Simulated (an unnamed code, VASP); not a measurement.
## Si7Ge: VASP beside the unnamed code

The input POSCAR:

```
Si7Ge
1.0
    5.5756571790      0.0000000000      0.0000000000
    0.0000000000      5.5756571790      0.0000000000
    0.0000000000      0.0000000000      5.5756571790
Si Ge
7 1
Direct
    0.2524916687      0.2524916687      0.2524916687
    0.0000000000      0.5000000000      0.5000000000
    0.5000000000      0.5000000000      0.0000000000
    0.5000000000      0.0000000000      0.5000000000
    0.7475083313      0.2524916687      0.7475083313
    0.7475083313      0.7475083313      0.2524916687
    0.2524916687      0.7475083313      0.7475083313
    0.0000000000      0.0000000000      0.0000000000
```

Contents of INCAR.step1:

```
SYSTEM = Si7Ge
  ALGO = Normal
  EDIFF = 1E-4
  ENCUT = 520
  GGA = PE
  ISMEAR = 0
  LASPH = .True.
  LCHARG = .False.
  LREAL = .False.
  LWAVE = .True.
  NBANDS = 31
  NELM = 60
  PREC = Accurate
  SIGMA = 0.01
```

Contents of INCAR.step2:

```
SYSTEM = Si7Ge
  ALGO = Normal
  EDIFF = 1E-7
  ENCUT = 520
  ISIF = 2
  ISMEAR = 0
  ISTART = 1
  LASPH = .True.
  LCHARG = .False.
  LMIXTAU = .True.
  LREAL = .False.
  LWAVE = .False.
  METAGGA = R2SCAN
  NBANDS = 31
  NELM = 60
  PREC = Accurate
  SIGMA = 0.01
```

KPOINTS

```
k-points
0
Gamma
  4 4 4
  0 0 0
```

Input for the unnamed code:

```yaml
crystal:
  lattice:
    - [5.575657179, 0.0, 0.0]
    - [0.0, 5.575657179, 0.0]
    - [0.0, 0.0, 5.575657179]
  atoms:
    - { symbol: Si, position: [0.2524916687, 0.2524916687, 0.2524916687] }
    - { symbol: Si, position: [0.0, 0.5, 0.5] }
    - { symbol: Si, position: [0.5, 0.5, 0.0] }
    - { symbol: Si, position: [0.5, 0.0, 0.5] }
    - { symbol: Si, position: [0.7475083313, 0.2524916687, 0.7475083313] }
    - { symbol: Si, position: [0.7475083313, 0.7475083313, 0.2524916687] }
    - { symbol: Si, position: [0.2524916687, 0.7475083313, 0.7475083313] }
    - { symbol: Ge, position: [0.0, 0.0, 0.0] }
kpoints:
  mp_grid: { grid: [4, 4, 4] }
hamiltonian:
  xc: r2scan
scf:
  occupations: { method: fixed }
  n_extra_bands: 6
output:
  forces: true
  stress: true
  eigenvalues: true
```

Alike in both runs: task single point; functional r2SCAN; k mesh 4 × 4 × 4; no spin polarisation.

|  | VASP | unnamed code |
| --- | --- | --- |
| version | VASP 6.6.1 | unnamed code |
| potentials or method | VASP PAW PBE potentials, release 64 (Si, Ge_d) | plane waves, PAW |
| plane-wave cutoff (eV) | 520 | 500 |
| occupations | gaussian, width 0.01 eV | fixed |
| valence electrons in the cell | 42 | 42 |

```tsv
	VASP	unnamed code	unnamed code less VASP
gap on the k mesh at the Fermi level (eV)	0.70	0.69	-0.009
pressure (GPa)	-5.0	-4.8	+0.17
rms of the force components (eV/Å)	0.005	0.000	-0.0048
```

VASP's potentials were made for PBE, not for r2SCAN. Atom by atom the forces differ by 0.006 eV/Å (rms over components).

Cost of the runs:

|  | VASP | unnamed code |
| --- | --- | --- |
| wall time | not given | 7.6 s |
| run on | 1 core | 2 threads |
| processor | AMD EPYC 9R45 (Zen 5) | Arm Neoverse V2 |
| launch command | `mpirun -np 1 vasp_std > vasp.out` | `dft run input.yaml --threads 2 --pin off --max-ram 3686MiB --backend cpu --events-out ev --progress --plain --runs-dir out` |

Each run was timed once on a shared host, so it is rough. A run may also have computed things that aren't shown. The unnamed code was a development build. These times show the scale of the cost.
